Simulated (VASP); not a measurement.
# ZrGe2Pd3 (P-6m2) in VASP: relaxation of cell and atoms with PBE

Aim: the relaxation of cell and atoms of ZrGe2Pd3 with PBE.

Everything below comes from runs of VASP 6.6.1. Logs are shortened: lines on timing, memory, paths and dates and some standing lists are left out, and cuts for length are marked.

### 1 The cell of the first run

Symmetry: P-6m2, No. 187, hexagonal system. The conventional cell has a = 3.948 Å, b = 3.948 Å, c = 8.744 Å, α = 90.00°, β = 90.00°, γ = 120.00°. Zr (site symmetry -6m2) has 6 Pd at 2.28 Å within 3.0 Å. Ge (site symmetry -6m2) has 3 Ge at 2.28 Å and 3 Pd at 2.28 Å within 3.0 Å. Ge (site symmetry -6m2) has 3 Pd at 2.28 Å and 3 Ge at 2.28 Å within 3.0 Å. Pd (site symmetry -6m2) has 3 Zr at 2.28 Å and 3 Pd at 2.28 Å within 3.0 Å. Within 3.0 Å of Pd (site symmetry -6m2) lie 3 Zr at 2.28 Å and 3 Pd at 2.28 Å. Pd (site symmetry -6m2) has 6 Ge at 2.28 Å within 3.0 Å.

The cell was generated, and may not be a known phase.

### 2 Relaxation of cell and atoms, PBE

Input file INCAR:

```
PREC = Accurate ; ENCUT = 600
EDIFF = 1E-7 ; ISMEAR = 0
SIGMA = 0.2 ; LREAL = F
LASPH = T ; NELM = 60
ALGO = Normal ; ISIF = 3
LWAVE = F ; LCHARG = F
GGA = PE ; IBRION = 2
NSW = 36 ; EDIFFG = -0.08
```

Input file KPOINTS:

```
Automatic mesh
0
Gamma
  5 5 2
```

Input file POSCAR:

```
ZrGe2Pd3
1.0
    3.9476410700      0.0000000000      0.0000000000
   -1.9738205400      3.4187574600      0.0000000000
    0.0000000000      0.0000000000      8.7436687600
Zr Ge Pd
1 2 3
Direct
    0.6666666700      0.3333333300      0.0000000000
    0.0000000000      0.0000000000      0.5000000000
    0.6666666700      0.3333333300      0.5000000000
    0.3333333300      0.6666666700      0.0000000000
    0.0000000000      0.0000000000      0.0000000000
    0.3333333300      0.6666666700      0.5000000000
```

Potentials or basis: VASP PAW PBE potentials, release 64 (Zr_sv, Ge_d, Pd).

The run is started by

```sh
cat potpaw_PBE.64/Zr_sv/POTCAR potpaw_PBE.64/Ge_d/POTCAR potpaw_PBE.64/Pd/POTCAR > POTCAR
mpirun -np 1 vasp_std > vasp.out
```

OUTCAR:

```text
PREC = Accurate
   ENCUT = 600
   EDIFF = 1E-7
   ISMEAR = 0
   LREAL = F
   LASPH = T
   NELM = 60
   ISIF = 3
   GGA = PE
   IBRION = 2
   NSW = 36
   EDIFFG = -0.08

 ion  position               nearest neighbor table
   1  0.667  0.333  0.000-   4 2.28   5 2.28   4 2.28   5 2.28   5 2.28   4 2.28
   2  0.000  0.000  0.500-   3 2.28   6 2.28   3 2.28   6 2.28   3 2.28   6 2.28
   3  0.667  0.333  0.500-   6 2.28   2 2.28   6 2.28   2 2.28   2 2.28   6 2.28
   4  0.333  0.667  0.000-   1 2.28   5 2.28   1 2.28   5 2.28   5 2.28   1 2.28
   5  0.000  0.000  0.000-   1 2.28   4 2.28   1 2.28   4 2.28   1 2.28   4 2.28
   6  0.333  0.667  0.500-   3 2.28   2 2.28   3 2.28   2 2.28   2 2.28   3 2.28

  LATTYP: Found a hexagonal cell.
 ALAT       =     3.9476410700
 C/A-ratio  =     2.2149097664

  Lattice vectors:

 A1 = (   3.9476410700,   0.0000000000,   0.0000000000)
 A2 = (  -1.9738205400,   3.4187574600,   0.0000000000)
 A3 = (   0.0000000000,   0.0000000000,   8.7436687600)

Analysis of symmetry for initial positions (statically):
=====================================================================
 Subroutine PRICEL returns:
 Original cell was already a primitive cell.

 Routine SETGRP: Setting up the symmetry group for a
 hexagonal supercell.

 Subroutine GETGRP returns: Found 12 space group operations
 (whereof 12 operations were pure point group operations)
 out of a pool of 24 trial point group operations.

The static configuration has the point symmetry D_3h.

Analysis of symmetry for dynamics (positions and initial velocities):
=====================================================================
 Subroutine PRICEL returns:
 Original cell was already a primitive cell.

 Routine SETGRP: Setting up the symmetry group for a
 hexagonal supercell.

 Subroutine GETGRP returns: Found 12 space group operations
 (whereof 12 operations were pure point group operations)
 out of a pool of 24 trial point group operations.

The dynamic configuration has the point symmetry D_3h.

 Subroutine INISYM returns: Found 12 space group operations
 (whereof 12 operations are pure point group operations),
 and found     1 'primitive' translations

----------------------------------------------------------------------------------------

                                     Primitive cell

  volume of cell :     118.0048

  direct lattice vectors                    reciprocal lattice vectors
     3.947641070  0.000000000  0.000000000     0.253315837  0.146251966  0.000000000
    -1.973820540  3.418757460  0.000000000     0.000000000  0.292503932  0.000000000
     0.000000000  0.000000000  8.743668760     0.000000000  0.000000000  0.114368468

  length of vectors
     3.947641070  3.947641080  8.743668760     0.292503933  0.292503932  0.114368468

  position of ions in fractional coordinates (direct lattice)
     0.666666670  0.333333330  0.000000000
     0.000000000  0.000000000  0.500000000
     0.666666670  0.333333330  0.500000000
     0.333333330  0.666666670  0.000000000
     0.000000000  0.000000000  0.000000000
     0.333333330  0.666666670  0.500000000

  ion indices of the primitive-cell ions
   primitive index   ion index
                 1           1
                 2           2
                 3           3
                 4           4
                 5           5
                 6           6

----------------------------------------------------------------------------------------

 KPOINTS: Automatic mesh

Automatic generation of k-mesh.
 Grid dimensions read from file:
 generate k-points for:    5    5    2

 Generating k-lattice:

  Cartesian coordinates                     Fractional coordinates (reciprocal lattice)
     0.050663167  0.029250393  0.000000000     0.200000000  0.000000000  0.000000000
     0.000000000  0.058500786  0.000000000     0.000000000  0.200000000  0.000000000
     0.000000000  0.000000000  0.057184234     0.000000000  0.000000000  0.500000000

  Length of vectors
     0.058500787  0.058500786  0.057184234

  Shift w.r.t. Gamma in fractional coordinates (k-lattice)
     0.000000000  0.000000000  0.000000000

 Subroutine IBZKPT returns following result:
 ===========================================

 Found     10 irreducible k-points:

 Following reciprocal coordinates:
            Coordinates               Weight
  0.000000  0.000000  0.000000      1.000000
  0.200000  0.000000  0.000000      6.000000
  0.400000  0.000000  0.000000      6.000000
  0.200000  0.200000  0.000000      6.000000
  0.400000  0.200000  0.000000      6.000000
  0.000000  0.000000  0.500000      1.000000
  0.200000  0.000000  0.500000      6.000000
  0.400000  0.000000  0.500000      6.000000
  0.200000  0.200000  0.500000      6.000000
  0.400000  0.200000  0.500000      6.000000
   k-points           NKPTS =     10   k-points in BZ     NKDIM =     10   number of bands    NBANDS=     42
   number of dos      NEDOS =    301   number of ions     NIONS =      6
   total plane-waves  NPLWV =  71680
   dimension x,y,z NGX =    32 NGY =   32 NGZ =   70
   dimension x,y,z NGXF=    64 NGYF=   64 NGZF=  140
   ions per type =               1   2   3
   NGX,Y,Z   is equivalent  to a cutoff of  13.48, 13.48, 13.31 a.u.
   NGXF,Y,Z  is equivalent  to a cutoff of  26.95, 26.95, 26.62 a.u.
 SYSTEM =  unknown system
   PREC   = accura    normal or accurate (medium, high low for compatibility)
   ISTART =      0    job   : 0-new  1-cont  2-samecut
   ICHARG =      2    charge: 1-file 2-atom 10-const
   ISPIN  =      1    spin polarized calculation?
   LNONCOLLINEAR =      F non collinear calculations
   LSORBIT =      F    spin-orbit coupling
   LASPH  =      T    aspherical Exc in radial PAW
   ENCUT  =  600.0 eV  44.10 Ry    6.64 a.u.   7.88  7.88 17.46*2*pi/ulx,y,z
   NELM   =     60;   NELMIN=  2; NELMDL= -5     # of ELM steps
   EDIFF  = 0.1E-06   stopping-criterion for ELM
   LREAL  =      F    real-space projection
   EDIFFG = -.8E-01   stopping-criterion for IOM
   NSW    =     36    number of steps for IOM
   IBRION =      2    ionic relax: 0-MD 1-quasi-New 2-CG
   NFREE  =      1    steps in history (QN), initial steepest desc. (CG)
   ISIF   =      3    stress and relaxation
   ISYM   =      2    0-nonsym 1-usesym 2-fastsym
   POTIM  = 0.5000    time-step for ionic-motion
   TEBEG  =    0.0;   TEEND  =   0.0 temperature during run
   PSTRESS=    0.0 pullay stress
   NELECT =      70.0000    total number of electrons
   NUPDOWN=      -1.0000    fix difference up-down
   EMIN   =  10.00;   EMAX   =-10.00  energy-range for DOS
   EFERMI =   0.00;   METHOD = LEGACY
   ISMEAR =     0;   SIGMA  =   0.20  broadening in eV -4-tet -1-fermi 0-gaus
   EFERMI_NEDOS =   21; number of points for ismear=-14 and -15
   IALGO  =     38    algorithm
   IMIX   =      4    mixing-type and parameters
     AMIX     =   0.40;   BMIX     =  1.00
     AMIX_MAG =   1.60;   BMIX_MAG =  1.00
  volume/ion in A,a.u.               =      19.67       132.72
  Fermi-wavevector in a.u.,A,eV,Ry     =   1.375543  2.599400 25.743850  1.892120
  Thomas-Fermi vector in A             =   2.500870
   LORBIT       =      0    0 simple, 1 ext, 2 COOP (PROOUT), +10 PAW based schemes
   GGA     = PE    functional components
   LHFCALC =     F    Hartree Fock is set to
   AEXX    =    0.0000 exact exchange contribution
   IVDW    =     0    specifies the selected vdW correction
   LEPSILON=     F    determine dielectric tensor
   LRPA    =     F    only Hartree local field effects (RPA)
 conjugate gradient relaxation of ions
 non-spin polarized calculation
 Gauss-broadening in eV      SIGMA  =   0.20
  energy-cutoff  :      600.00
  volume of cell :      118.00
 maximum number of plane-waves:      3964
 NGX is ok and might be reduce to    32

--------------------------------------- Ionic step        1  -------------------------------------------

 number of electron      69.9999988 magnetization

 Free energy of the ion-electron system (eV)
  ---------------------------------------------------
  ext. energy  EPLUGINS =         0.00000000
  ---------------------------------------------------
  free energy    TOTEN  =       -19.66939324 eV

  energy without entropy =      -19.56126660  energy(sigma->0) =      -19.61532992

------------------------ aborting loop because EDIFF is reached ----------------------------------------

  FORCE on cell =-STRESS in cart. coord.  units (eV):
  Direction    XX          YY          ZZ          XY          YZ          ZX
  --------------------------------------------------------------------------------------
  -------------------------------------------------------------------------------------
  Total       81.3282038     81.3282042     -0.7123550     -0.0000001      0.0000000      0.0000000
  in kB     1104.2111207   1104.2111261     -9.6718022     -0.0000016      0.0000000      0.0000000
  external PRESSURE =     732.9168149 kB  Pullay stress =       0.0000000 kB
[... 1932 lines left out ...]
     41      17.4012      0.00000
     42      18.6462      0.00000

[... ionic steps 4 to 18 ...]

--------------------------------------- Ionic step       19  -------------------------------------------

 number of electron      70.0000004 magnetization

------------------------ aborting loop because EDIFF is reached ----------------------------------------

  FORCE on cell =-STRESS in cart. coord.  units (eV):
  Direction    XX          YY          ZZ          XY          YZ          ZX
  --------------------------------------------------------------------------------------
  -------------------------------------------------------------------------------------
  Total        3.8460813      3.8460813      2.7017681     -0.0000000      0.0000000      0.0000000
  in kB       59.7195036     59.7195040     41.9513362     -0.0000001      0.0000000      0.0000000
  external PRESSURE =      53.7967813 kB  Pullay stress =       0.0000000 kB
[... 65 lines left out ...]
  energy  without entropy=      -34.6746525261  energy(sigma->0) =      -34.70382266

--------------------------------------- Ionic step       21  -------------------------------------------

 number of electron      70.0000011 magnetization

 Free energy of the ion-electron system (eV)
  ---------------------------------------------------
  ext. energy  EPLUGINS =         0.00000000
  ---------------------------------------------------
  free energy    TOTEN  =       -34.73524110 eV

  energy without entropy =      -34.67636752  energy(sigma->0) =      -34.70580431

 E-fermi :   8.5137     XC(G=0): -11.8740

 val. band max:        8.4043213500   @ k =   0.0000   0.0000   0.5000
 cond. band min:       8.5330154750   @ k =   0.2000   0.0000   0.0000
 fundamental gap:      0.1286941249
 Fermi energy:         8.5137002540

 k-point     1 :       0.0000    0.0000    0.0000
  band No.  band energies     occupation
      1     -40.8390      2.00000
      2     -18.9945      2.00000
      3     -18.8559      2.00000
      4     -18.8559      2.00000
      5     -16.3195      2.00000
      6     -16.3195      2.00000
[... 472 lines left out ...]
  FREE ENERGIE OF THE ION-ELECTRON SYSTEM (eV)
  ---------------------------------------------------
  free  energy   TOTEN  =       -34.7352410961 eV

  energy  without entropy=      -34.6763675176  energy(sigma->0) =      -34.70580431

 reached required accuracy - stopping structural energy minimisation
```

Wall time 16 min (1 thread of Intel Xeon 6975P-C (Granite Rapids), shared host); peak memory 0.31 GiB.

What came out:

```
Free energy                           : -34.7352 eV
Relaxed volume                        : 17.90 Å³/atom
Relaxed cell                          : a = 4.798 Å, b = 4.798 Å, c = 5.386 Å, α = 90.00°, β = 90.00°, γ = 120.00°
Space group after relaxing (to 0.1 Å) : P-6m2 (No. 187)
Pressure after relaxing               : 0.1 GPa
Band gap on the k mesh                : zero (bands 35 and 36 overlap by 1.08 eV)
```

Stress tensor (GPa, compression positive):
```
 0.12  0.00  0.00
 0.00  0.12  0.00
 0.00  0.00 -0.09
```

Final structure:
```xyz
6
Lattice="4.7984 0.0000 0.0000 -2.3992 4.1555 0.0000 0.0000 0.0000 5.3859" Properties=species:S:1:pos:R:3 pbc="T T T"
Zr    2.3992    1.3852    0.0000
Ge    0.0000    0.0000    2.6929
Ge    2.3992    1.3852    2.6929
Pd    0.0000    2.7703    0.0000
Pd    0.0000    0.0000    0.0000
Pd    0.0000    2.7703    2.6929
```

Caveat: the k points lie up to 0.58 Å⁻¹ apart in the final cell, too coarse for converged energies and pressures of a metal; a cell axis changed by over 15 % at a fixed basis, so the end point is rough.

The gap in the log of VASP goes by the Fermi energy; the results here count the filled bands.